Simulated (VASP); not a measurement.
Here is a VASP 6.6.1 calculation.

Contents of INCAR:

```
ALGO = Normal
EDIFF = 1E-6
ENCUT = 500
GGA = PS
GGA_COMPAT = F
ISIF = 2
ISMEAR = 1
LASPH = T
LCHARG = T
LELF = T
LREAL = F
LVHAR = T
LWAVE = F
NBANDS = 13
NELM = 120
PREC = Accurate
SIGMA = 0.01
```

File KPOINTS:

```
k-points
0
Gamma
  5 5 5
```

Contents of POSCAR:

```
Sn
1.0
    5.0026900000      0.0000000000      0.0000000000
    0.0000000000      5.0026900000      0.0000000000
    0.0000000000      0.0000000000      5.0026900000
Sn
1
Direct
    0.0000000000      0.0000000000      0.0000000000
```

Potentials or basis: VASP PAW PBE potentials, release 64 (Sn_d).

The run is started by

```bash
$ cat potpaw_PBE.64/Sn_d/POTCAR > POTCAR
$ mpirun -np 1 vasp_std > vasp.out
```

Estimate the pressure.

-2.3 GPa.

What does it give for the band gap on the k mesh?

Zero (band 7 reaches -0.49 eV, above the bottom of band 8 at -1.67 eV).

Caveat: the PAW data sets were made with another functional, which shifts forces and pressure a little; spin-orbit coupling is left out, which moves the levels of the heavy elements.

The PBEsol single point behind this took 7.5 s on one MPI rank of Intel Xeon 6975P-C (Granite Rapids). The host was shared with other jobs, which can slow a run.
